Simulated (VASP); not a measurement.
A run of VASP 6.6.1 is set up as follows.

The input POSCAR:

```
BRh3
1.0
    3.5940650000      0.0048100000     -0.0029340000
    0.0048100000      3.5818300000     -0.0150480000
   -0.0029340000     -0.0150480000      3.6107050000
Rh B
3 1
Direct
    0.9690550000      0.4919810000      0.5262690000
    0.5524400000      0.0292590000      0.5227410000
    0.5902800000      0.4629600000      0.0035660000
    0.0507340000      0.9925540000      0.0331440000
```

The input INCAR.step1:

```
PREC = Accurate ; ENCUT = 550
ISMEAR = -1 ; SIGMA = 0.1
LREAL = F ; LASPH = T
NELM = 120 ; NBANDS = 32
GGA = PE ; ALGO = Normal
EDIFF = 1E-5 ; LWAVE = T
LCHARG = F ; GGA_COMPAT = F
```

File INCAR.step2:

```
PREC = Accurate ; ENCUT = 550
EDIFF = 1E-6 ; ISMEAR = -1
SIGMA = 0.1 ; LREAL = F
LASPH = T ; NELM = 120
ALGO = Normal ; ISIF = 2
LWAVE = F ; LCHARG = F
METAGGA = R2SCAN ; LMIXTAU = T
NBANDS = 32 ; ISTART = 1
GGA_COMPAT = F
```

File KPOINTS:

```
Automatic mesh
0
Gamma
  5 5 5
  0 0.5 0.5
```

Potentials or basis: VASP PAW PBE potentials, release 64 (Rh_pv, B).

The run is started by

```bash
$ cat potpaw_PBE.64/Rh_pv/POTCAR potpaw_PBE.64/B/POTCAR > POTCAR
$ cp INCAR.step1 INCAR
$ mpirun -np 1 vasp_std > vasp.out
$ cp INCAR.step2 INCAR
$ mpirun -np 1 vasp_std > vasp.out
```

(1) What does it give for the largest force?

(2) Estimate the pressure.

Results:

(1) 11.244 eV/Å.

(2) 45.8 GPa.

Caveat: the stress differs along the axes, from 36 to 60 GPa; the PAW data sets were made with another functional, which shifts forces and pressure a little.

The r2SCAN single point behind this (4 atoms in its input) took 3.7 min (wall time) on one MPI rank of Intel Xeon 8481C. The host was shared with other jobs, which can slow a run.
